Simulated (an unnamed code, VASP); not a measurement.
Two plane-wave programs on SnO2

File INCAR:

```
PREC     = Accurate       # precision mode
ENCUT    = 520            # plane-wave cutoff, eV
EDIFF    = 1E-7           # SCF threshold, eV
ISMEAR   = 0              # smearing method
SIGMA    = 0.1            # smearing width, eV
LREAL    = F              # projectors in reciprocal space
LASPH    = T              # aspherical terms in the spheres
NELM     = 80             # most SCF steps
ALGO     = Normal         # electronic algorithm
ISIF     = 2              # what is computed and relaxed
LWAVE    = F              # write WAVECAR
LCHARG   = F              # write CHGCAR
GGA      = PE             # functional
NBANDS   = 35             # bands
```

Contents of KPOINTS:

```
regular mesh
0
Gamma
  4 4 4
```

Contents of POSCAR:

```
SnO2
1.0
    2.7450463300     -2.9041259000      0.0000000000
    2.7450463300      2.9041259000      0.0000000000
   -2.3038244200      0.0000000000      5.1283138000
Sn O
2 4
Direct
    0.4251840600      0.5748159400      0.2500000000
    0.5748159400      0.4251840600      0.7500000000
    0.8274544500      0.5880697800      0.0908997300
    0.1725455500      0.4119302200      0.9091002700
    0.4119302200      0.1725455500      0.4091002700
    0.5880697800      0.8274544500      0.5908997300
```

Input for the unnamed code:

```yaml
crystal:
  lattice:
    - [2.74504633, -2.9041259, 0.0]
    - [2.74504633, 2.9041259, 0.0]
    - [-2.30382442, 0.0, 5.1283138]
  atoms:
    - { symbol: Sn, position: [0.42518406, 0.57481594, 0.25] }
    - { symbol: Sn, position: [0.57481594, 0.42518406, 0.75] }
    - { symbol: O, position: [0.82745445, 0.58806978, 0.09089973] }
    - { symbol: O, position: [0.17254555, 0.41193022, 0.90910027] }
    - { symbol: O, position: [0.41193022, 0.17254555, 0.40910027] }
    - { symbol: O, position: [0.58806978, 0.82745445, 0.59089973] }
basis:
  ecutwfc: 420
kpoints:
  mp_grid: { grid: [4, 4, 4] }
hamiltonian:
  xc: pbe
scf:
  occupations: { method: gaussian, width: 0.1 }
  lower_state_search: "off"
output:
  forces: true
  stress: true
  eigenvalues: true
```

Alike in both runs: task single point; functional PBE; k mesh 4 × 4 × 4; occupations gaussian, width 0.1 eV; no spin polarisation.

|  | VASP | unnamed code |
| --- | --- | --- |
| version | VASP 6.6.1 | unnamed code |
| potentials or method | VASP PAW PBE potentials, release 64 (Sn_d, O) | scalar-relativistic, plane waves, PAW |
| plane-wave cutoff (eV) | 520 | 420 |
| valence electrons in the cell | 52 | 52 |

```tsv
	VASP	unnamed code	unnamed code less VASP
gap on the k mesh at the Fermi level (eV)	1.21	1.23	+0.016
least direct gap on the mesh (eV)	1.37	1.39	+0.016
rms of the force components (eV/Å)	4.018	4.040	+0.0219
```

Atom by atom the forces differ by 0.038 eV/Å (rms over components).

How long it took:

|  | unnamed code | VASP |
| --- | --- | --- |
| wall time | 7.3 s | not given |
| run on | 1 thread | 1 core |
| processor | Intel Xeon at 2.5 GHz (Skylake/Cascade Lake) | Intel Xeon Platinum 8259CL (Skylake/Cascade Lake) |
| launch command | `dft run input.yaml --threads 1 --pin off --max-ram 2560MiB --backend cpu --events-out ev --progress --plain --runs-dir out` | `mpirun -np 1 vasp_std > vasp.out` |

Each time is that of a single run on a host shared with other jobs, which can slow it. A time includes anything else that the run computed. The unnamed code was a development build.
